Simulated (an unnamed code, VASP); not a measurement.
**Two plane-wave programs on K3Zn2**

```
K Zn
1.0
     7.70114    0.00000    0.00000
    -3.85057    6.66938    0.00000
     0.00000    0.00000    4.70692
K Zn
3 2
Direct
  0.50000 0.00000 0.50000
  0.00000 0.50000 0.50000
  0.50000 0.50000 0.50000
  0.00000 0.00000 0.74955
  0.00000 0.00000 0.25045
```

Alike in both runs: functional PBE; k mesh 6 × 6 × 4; occupations gaussian, width 0.1 eV; no spin polarisation.

The unnamed code relaxed the structure, and its values are those at the end. VASP's run is a single point on that final structure, the one shown.

|  | VASP | unnamed code |
| --- | --- | --- |
| version | VASP 6.6.1 | unnamed code |
| potentials or method | VASP PAW PBE potentials, release 64 (K_sv, Zn) | scalar-relativistic, plane waves, PAW |
| plane-wave cutoff (eV) | 520 | 420 |
| valence electrons in the cell | 51 | 51 |

|  | VASP | unnamed code | unnamed code less VASP |
| --- | --- | --- | --- |
| gap on the k mesh at the Fermi level (eV) | none | none | - |
| pressure (GPa) | 0.1 | 0.1 | -0.02 |
| rms of the force components (eV/Å) | 0.012 | 0.011 | -0.0003 |

A gap of «none» marks a metal or a gap that the smearing closes. With one functional, cell and mesh, what is left measures potentials, basis and numerics.

How long it took:

|  | unnamed code | VASP |
| --- | --- | --- |
| wall time | 78 s | not given |
| run on | 1 thread | 1 core |
| processor | Intel Xeon at 2.7 GHz | AMD EPYC 9R45 (Zen 5) |
| launch command | `dft run input.yaml --threads 1 --pin off --max-ram 2560MiB --backend cpu --events-out ev --progress --plain --runs-dir out` | `mpirun -np 1 vasp_std > vasp.out` |

Each time is that of a single run on a shared host, so it is rough. The unnamed code's time covers its whole relaxation, of 12 steps. The unnamed code was a development build.
